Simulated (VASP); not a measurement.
# HCl (Fm-3m) in VASP: a series of runs

HCl is run at these levels: r2SCAN; tasks: relaxation of cell and atoms, single point.

Everything below comes from runs of VASP 6.6.1. Logs are shortened: lines on timing, memory, paths and dates and some standing lists are left out, and cuts for length are marked.

### 1 The cell of the first run

Symmetry: Fm-3m, No. 225, cubic system. The conventional cell has a = 5.490 Å, b = 5.490 Å, c = 5.490 Å, α = 90.00°, β = 90.00°, γ = 90.00°. H (site symmetry m-3m) has 6 Cl at 2.74 Å within 3.6 Å. Within 3.6 Å of Cl (site symmetry m-3m) lie 6 H at 2.74 Å.

### 2 Relaxation of cell and atoms, r2SCAN

Input file POSCAR:

```
HCl
1.0
    0.0000000000      2.7449970000      2.7449970000
    2.7449970000      0.0000000000      2.7449970000
    2.7449970000      2.7449970000      0.0000000000
H Cl
1 1
Direct
    0.0000000000      0.0000000000      0.0000000000
    0.5000000000      0.5000000000      0.5000000000
```

Input file INCAR.step1:

```
PREC = Accurate
ENCUT = 550
ISMEAR = -5
SIGMA = 0.1
LREAL = F
LASPH = T
NELM = 120
GGA = PE
ALGO = Normal
EDIFF = 1E-5
LWAVE = T
LCHARG = F
GGA_COMPAT = F
IBRION = 2
ISIF = 3
EDIFFG = -0.005
NELMIN = 4
NSW = 100
```

Input file INCAR.step2:

```
PREC = Accurate
ENCUT = 550
EDIFF = 1E-7
ISMEAR = -5
SIGMA = 0.1
LREAL = F
LASPH = T
NELM = 120
ALGO = Normal
ISIF = 3
LWAVE = F
LCHARG = F
METAGGA = R2SCAN
LMIXTAU = T
IBRION = 2
NSW = 60
EDIFFG = -0.01
ISTART = 1
GGA_COMPAT = F
NELMIN = 4
```

Input file KPOINTS:

```
Automatic mesh
0
Gamma
  6 6 6
```

Potentials or basis: VASP PAW PBE potentials, release 64 (H, Cl).

On the command line:

```bash
cat potpaw_PBE.64/H/POTCAR potpaw_PBE.64/Cl/POTCAR > POTCAR
cp INCAR.step1 INCAR
mpirun -np 1 vasp_std > vasp.out
cp INCAR.step2 INCAR
mpirun -np 1 vasp_std > vasp.out
```

OUTCAR:

```text
PREC = Accurate
   ENCUT = 550
   EDIFF = 1E-7
   ISMEAR = -5
   LREAL = F
   LASPH = T
   NELM = 120
   ISIF = 3
   METAGGA = R2SCAN
   IBRION = 2
   NSW = 60
   EDIFFG = -0.01
   ISTART = 1
   NELMIN = 4

 ion  position               nearest neighbor table
   1  0.000  0.000  0.000-
   2  0.500  0.500  0.500-

  LATTYP: Found a face centered cubic cell.
 ALAT       =     5.4899940000

  Lattice vectors:

 A1 = (   0.0000000000,   2.7449970000,   2.7449970000)
 A2 = (   2.7449970000,   0.0000000000,   2.7449970000)
 A3 = (   2.7449970000,   2.7449970000,   0.0000000000)

Analysis of symmetry for initial positions (statically):
=====================================================================
 Subroutine PRICEL returns:
 Original cell was already a primitive cell.

 Routine SETGRP: Setting up the symmetry group for a
 face centered cubic supercell.

 Subroutine GETGRP returns: Found 48 space group operations
 (whereof 48 operations were pure point group operations)
 out of a pool of 48 trial point group operations.

The static configuration has the point symmetry O_h .

Analysis of symmetry for dynamics (positions and initial velocities):
=====================================================================
 Subroutine PRICEL returns:
 Original cell was already a primitive cell.

 Routine SETGRP: Setting up the symmetry group for a
 face centered cubic supercell.

 Subroutine GETGRP returns: Found 48 space group operations
 (whereof 48 operations were pure point group operations)
 out of a pool of 48 trial point group operations.

The dynamic configuration has the point symmetry O_h .

 Subroutine INISYM returns: Found 48 space group operations
 (whereof 48 operations are pure point group operations),
 and found     1 'primitive' translations

----------------------------------------------------------------------------------------

                                     Primitive cell

  volume of cell :      41.3672

  direct lattice vectors                    reciprocal lattice vectors
     0.000000000  2.744997000  2.744997000    -0.182149562  0.182149562  0.182149562
     2.744997000  0.000000000  2.744997000     0.182149562 -0.182149562  0.182149562
     2.744997000  2.744997000  0.000000000     0.182149562  0.182149562 -0.182149562

  length of vectors
     3.882011986  3.882011986  3.882011986     0.315492295  0.315492295  0.315492295

  position of ions in fractional coordinates (direct lattice)
     0.000000000  0.000000000  0.000000000
     0.500000000  0.500000000  0.500000000

  ion indices of the primitive-cell ions
   primitive index   ion index
                 1           1
                 2           2

----------------------------------------------------------------------------------------

 KPOINTS: Automatic mesh

Automatic generation of k-mesh.
 Grid dimensions read from file:
 generate k-points for:    6    6    6

 Generating k-lattice:

  Cartesian coordinates                     Fractional coordinates (reciprocal lattice)
    -0.030358260  0.030358260  0.030358260     0.166666667  0.000000000  0.000000000
     0.030358260 -0.030358260  0.030358260     0.000000000  0.166666667  0.000000000
     0.030358260  0.030358260 -0.030358260     0.000000000  0.000000000  0.166666667

  Length of vectors
     0.052582049  0.052582049  0.052582049

  Shift w.r.t. Gamma in fractional coordinates (k-lattice)
     0.000000000  0.000000000  0.000000000

 TETIRR: Found     35 inequivalent tetrahedra from     1296

 Subroutine IBZKPT returns following result:
 ===========================================

 Found     16 irreducible k-points:

 Following reciprocal coordinates:
            Coordinates               Weight
  0.000000  0.000000  0.000000      1.000000
  0.166667  0.000000  0.000000      8.000000
  0.333333  0.000000  0.000000      8.000000
  0.500000  0.000000  0.000000      4.000000
  0.166667  0.166667  0.000000      6.000000
  0.333333  0.166667  0.000000     24.000000
[... 8 lines left out ...]
 -0.333333  0.333333  0.166667     24.000000
 -0.333333  0.500000  0.166667     12.000000
   k-points           NKPTS =     16   k-points in BZ     NKDIM =     16   number of bands    NBANDS=      8
   number of dos      NEDOS =    301   number of ions     NIONS =      2
   total plane-waves  NPLWV =  27000
   dimension x,y,z NGX =    30 NGY =   30 NGZ =   30
   dimension x,y,z NGXF=    60 NGYF=   60 NGZF=   60
   ions per type =               1   1
   NGX,Y,Z   is equivalent  to a cutoff of  12.85, 12.85, 12.85 a.u.
   NGXF,Y,Z  is equivalent  to a cutoff of  25.69, 25.69, 25.69 a.u.
 SYSTEM =  unknown system
   PREC   = accura    normal or accurate (medium, high low for compatibility)
   ISTART =      1    job   : 0-new  1-cont  2-samecut
   ICHARG =      0    charge: 1-file 2-atom 10-const
   ISPIN  =      1    spin polarized calculation?
   LNONCOLLINEAR =      F non collinear calculations
   LSORBIT =      F    spin-orbit coupling
   LASPH  =      T    aspherical Exc in radial PAW
   ENCUT  =  550.0 eV  40.42 Ry    6.36 a.u.   7.42  7.42  7.42*2*pi/ulx,y,z
   NELM   =    120;   NELMIN=  4; NELMDL=  0     # of ELM steps
   EDIFF  = 0.1E-06   stopping-criterion for ELM
   LREAL  =      F    real-space projection
   EDIFFG = -.1E-01   stopping-criterion for IOM
   NSW    =     60    number of steps for IOM
   IBRION =      2    ionic relax: 0-MD 1-quasi-New 2-CG
   NFREE  =      1    steps in history (QN), initial steepest desc. (CG)
   ISIF   =      3    stress and relaxation
   ISYM   =      2    0-nonsym 1-usesym 2-fastsym
   POTIM  = 0.5000    time-step for ionic-motion
   TEBEG  =    0.0;   TEEND  =   0.0 temperature during run
   PSTRESS=    0.0 pullay stress
   NELECT =       8.0000    total number of electrons
   NUPDOWN=      -1.0000    fix difference up-down
   EMIN   =  10.00;   EMAX   =-10.00  energy-range for DOS
   EFERMI =   0.00;   METHOD = LEGACY
   ISMEAR =    -5;   SIGMA  =   0.10  broadening in eV -4-tet -1-fermi 0-gaus
   EFERMI_NEDOS =   21; number of points for ismear=-14 and -15
   IALGO  =     38    algorithm
   IMIX   =      4    mixing-type and parameters
     AMIX     =   0.40;   BMIX     =  1.00
     AMIX_MAG =   1.60;   BMIX_MAG =  1.00
  volume/ion in A,a.u.               =      20.68       139.58
  Fermi-wavevector in a.u.,A,eV,Ry     =   0.946716  1.789033 12.194504  0.896271
  Thomas-Fermi vector in A             =   2.074740
   LORBIT       =      0    0 simple, 1 ext, 2 COOP (PROOUT), +10 PAW based schemes
   METAGGA = R2SCAN    functional components
   LHFCALC =     F    Hartree Fock is set to
   AEXX    =    0.0000 exact exchange contribution
   IVDW    =     0    specifies the selected vdW correction
   LEPSILON=     F    determine dielectric tensor
   LRPA    =     F    only Hartree local field effects (RPA)
 conjugate gradient relaxation of ions
 non-spin polarized calculation
 Fermi weights with tetrahedron method with Bloechl corrections
  energy-cutoff  :      550.00
  volume of cell :       41.37
 maximum number of plane-waves:      1243
 NGX is ok and might be reduce to    30

--------------------------------------- Ionic step        1  -------------------------------------------

 number of electron       8.0000001 magnetization

 Free energy of the ion-electron system (eV)
  ---------------------------------------------------
  ext. energy  EPLUGINS =         0.00000000
  ---------------------------------------------------
  free energy    TOTEN  =        -7.03885089 eV

  energy without entropy =       -7.03885089  energy(sigma->0) =       -7.03885089

------------------------ aborting loop because EDIFF is reached ----------------------------------------

  FORCE on cell =-STRESS in cart. coord.  units (eV):
  Direction    XX          YY          ZZ          XY          YZ          ZX
  --------------------------------------------------------------------------------------
  -------------------------------------------------------------------------------------
  Total       -2.5810675     -2.5810675     -2.5810675     -0.0000000      0.0000000      0.0000000
  in kB      -99.9664642    -99.9664642    -99.9664642     -0.0000000      0.0000000      0.0000000
  external PRESSURE =     -99.9664642 kB  Pullay stress =       0.0000000 kB
[... 21 lines left out ...]
  energy  without entropy=       -7.0388508915  energy(sigma->0) =       -7.03885089

--------------------------------------- Ionic step        2  -------------------------------------------

 number of electron       8.0000000 magnetization

 E-fermi :  -1.3300     XC(G=0):  -8.7858

 val. band max:       -1.3121403190   @ k =   0.0000   0.0000   0.0000
 cond. band min:      -1.5298414129   @ k =   0.5000   0.5000   0.0000
 fundamental gap:     -0.2177010939
 Fermi energy:        -1.3299982639

 k-point     1 :       0.0000    0.0000    0.0000
  band No.  band energies     occupation
      1     -15.5321      2.00000
      2      -1.3121      1.99980
      3      -1.3121      1.90046
      4      -1.3121      1.90046
      5      -1.0999      0.00000
      6      12.2985      0.00000
      7      12.2985      0.00000
      8      12.5439      0.00000
[... 196 lines left out ...]
  energy  without entropy=       -7.5066162881  energy(sigma->0) =       -7.50661629

--------------------------------------- Ionic step        3  -------------------------------------------

 number of electron       8.0000000 magnetization

 E-fermi :   6.0815     XC(G=0): -12.0549

 val. band max:        6.3705810240   @ k =   0.0000   0.0000   0.0000
 cond. band min:       6.3219331421   @ k =   0.3333   0.3333   0.0000
 fundamental gap:     -0.0486478819
 Fermi energy:         6.0814863582

 k-point     1 :       0.0000    0.0000    0.0000
  band No.  band energies     occupation
      1     -12.9813      2.00000
      2       6.3706      1.97978
      3       6.3706      0.01039
      4       6.3706      0.01039
      5       8.5236      0.00000
      6      19.4067      0.00000
      7      19.4067      0.00000
      8      19.4067      0.00000
[... 196 lines left out ...]
  energy  without entropy=       -7.5908176047  energy(sigma->0) =       -7.59081760

--------------------------------------- Ionic step        4  -------------------------------------------

 number of electron       8.0000001 magnetization

 E-fermi :   0.7751     XC(G=0):  -9.8843

 val. band max:        0.8422544460   @ k =   0.0000   0.0000   0.0000
 cond. band min:       0.1189165077   @ k =   0.5000   0.5000   0.0000
 fundamental gap:     -0.7233379383
 Fermi energy:         0.7751399687

 k-point     1 :       0.0000    0.0000    0.0000
  band No.  band energies     occupation
      1     -14.5922      2.00000
      2       0.8423      1.99819
      3       0.8423      1.28335
      4       0.8423      1.28335
      5       1.4686      0.00000
      6      14.4663      0.00000
      7      14.4663      0.00000
      8      14.4663      0.00000
[... 304 lines left out ...]
  energy  without entropy=       -8.0100190596  energy(sigma->0) =       -8.01001906

--------------------------------------- Ionic step        8  -------------------------------------------

 number of electron       8.0000000 magnetization

 Free energy of the ion-electron system (eV)
  ---------------------------------------------------
  ext. energy  EPLUGINS =         0.00000000
  ---------------------------------------------------
  free energy    TOTEN  =        -8.00988383 eV

  energy without entropy =       -8.00988383  energy(sigma->0) =       -8.00988383

 E-fermi :   2.2673     XC(G=0): -10.5608

 val. band max:        2.3845009390   @ k =   0.0000   0.0000   0.0000
 cond. band min:       1.2210018490   @ k =   0.5000   0.5000   0.0000
 fundamental gap:     -1.1634990900
 Fermi energy:         2.2673037912

 k-point     1 :       0.0000    0.0000    0.0000
  band No.  band energies     occupation
      1     -14.0492      2.00000
      2       2.3845      1.99545
      3       2.3845      0.65298
      4       2.3845      0.65298
      5       3.3886      0.00000
      6      15.9179      0.00000
      7      15.9179      0.00000
      8      15.9179      0.00000
[... 192 lines left out ...]
  FREE ENERGIE OF THE ION-ELECTRON SYSTEM (eV)
  ---------------------------------------------------
  free  energy   TOTEN  =        -8.0098838263 eV

  energy  without entropy=       -8.0098838263  energy(sigma->0) =       -8.00988383

 reached required accuracy - stopping structural energy minimisation
```

Wall time 5.3 min (1 thread of Intel Xeon (Emerald Rapids), shared host); peak memory 0.17 GiB.

What came out:

| Property | Result |
| --- | --- |
| Free energy | -8.0099 eV |
| Relaxed volume | 11.66 Å³/atom |
| Relaxed cell | a = 3.207 Å, b = 3.207 Å, c = 3.207 Å, α = 60.00°, β = 60.00°, γ = 60.00° |
| Space group after relaxing (to 0.1 Å) | Fm-3m (No. 225) |
| Energy gained by relaxing | 485.5 meV/atom |
| Ionic steps | 8 |
| Pressure after relaxing | 0.0 GPa |
| Band gap on the k mesh | zero (bands 4 and 5 overlap by 1.16 eV) |

Step by step:
| step | energy change (eV) | largest force (eV/Å) | pressure (GPa) | volume (Å³) |
| --- | --- | --- | --- | --- |
| 1 | 0.0000 | 0.0000 | -10.00 | 41.37 |
| 2 | -0.4678 | 0.0000 | -10.32 | 34.11 |
| 3 | -0.5520 | 0.0000 | 31.88 | 17.52 |
| 4 | -0.8842 | 0.0000 | -6.45 | 26.82 |
| 5 | -0.9625 | 0.0000 | 3.54 | 22.17 |
| 6 | -0.9699 | 0.0000 | -0.59 | 23.56 |
| 7 | -0.9712 | 0.0000 | 0.17 | 23.27 |
| 8 | -0.9710 | 0.0000 | 0.02 | 23.33 |

Final structure:
```
H Cl
1.0
     0.00000    2.26786    2.26786
     2.26786    0.00000    2.26786
     2.26786    2.26786    0.00000
H Cl
1 1
Direct
  0.00000 0.00000 0.00000
  0.50000 0.50000 0.50000
```

Levels at points of the mesh, in eV from the Fermi level:
```tsv
k point	band 2	band 3	band 4	band 5	band 6	band 7
(0.00, 0.00, 0.00)	0.12	0.12	0.12	1.12	13.65	13.65
(0.50, 0.00, 0.00)	-6.56	-0.38	-0.38	4.63	9.12	11.95
(0.50, 0.50, 0.00)	-4.48	-1.68	-1.68	-1.05	9.03	18.61
```

Caveat: the volume moved by over 15 % at a fixed basis, so the end points are rough; the PAW data sets were made with another functional, which shifts forces and pressure a little; tetrahedron occupations give inexact forces and stress in metals.

### 3 Single point, r2SCAN

This run uses another cell than the first one, of 11.69 Å³/atom.

Input file POSCAR:

```
HCl
1.0
    0.0000000000      2.2694166980      2.2694166980
    2.2694166980      0.0000000000      2.2694166980
    2.2694166980      2.2694166980      0.0000000000
H Cl
1 1
Direct
    0.0000000000      0.0000000000      0.0000000000
    0.5000000000      0.5000000000      0.5000000000
```

Input file INCAR.step1:

```
SYSTEM = HCl
ALGO = Normal
EDIFF = 1E-5
ENCUT = 550
GGA = PE
GGA_COMPAT = .False.
ISMEAR = -5
LASPH = .True.
LCHARG = .False.
LREAL = .False.
LWAVE = .True.
NBANDS = 11
NELM = 120
PREC = Accurate
SIGMA = 0.1
```

Input file INCAR.step2:

```
SYSTEM = HCl
ALGO = Normal
EDIFF = 1E-6
ENCUT = 550
GGA_COMPAT = .False.
ISIF = 2
ISMEAR = -5
ISTART = 1
LASPH = .True.
LCHARG = .False.
LMIXTAU = .True.
LREAL = .False.
LWAVE = .False.
METAGGA = R2SCAN
NBANDS = 11
NELM = 120
PREC = Accurate
SIGMA = 0.1
```

Input file KPOINTS:

```
k-points
0
Gamma
  6 6 6
  0 0 0
```

Potentials or basis: VASP PAW PBE potentials, release 64 (H, Cl).

On the command line:

```bash
cat potpaw_PBE.64/H/POTCAR potpaw_PBE.64/Cl/POTCAR > POTCAR
cp INCAR.step1 INCAR
mpirun -np 1 vasp_std > vasp.out
cp INCAR.step2 INCAR
mpirun -np 1 vasp_std > vasp.out
```

It used 26 s of CPU time on 1 thread of Intel(R) Xeon(R) Processor (Emerald Rapids), with other jobs on the host.

The run converged. Its results:

| Property | Result |
| --- | --- |
| Free energy | -8.0068 eV |
| Pressure | -0.2 GPa |
| Band gap on the k mesh | zero (bands 4 and 5 overlap by 1.16 eV) |

Levels at points of the mesh, in eV from the Fermi level:
| k point | band 1 | band 2 | band 3 | band 4 | band 5 | band 6 | band 7 | band 8 | band 9 |
| --- | --- | --- | --- | --- | --- | --- | --- | --- | --- |
| (0.00, 0.00, 0.00) | -16.30 | 0.12 | 0.12 | 0.12 | 1.11 | 13.65 | 13.65 | 13.65 | 17.21 |
| (0.50, 0.00, 0.00) | -14.51 | -6.54 | -0.38 | -0.38 | 4.62 | 9.12 | 11.95 | 11.95 | 19.94 |
| (0.50, 0.50, 0.00) | -14.05 | -4.47 | -1.68 | -1.68 | -1.04 | 9.04 | 18.59 | 20.27 | 20.49 |

Caveat: the k points lie up to 0.40 Å⁻¹ apart, too coarse for converged energies and pressures of a metal; the PAW data sets were made with another functional, which shifts forces and pressure a little; tetrahedron occupations give inexact forces and stress in metals.
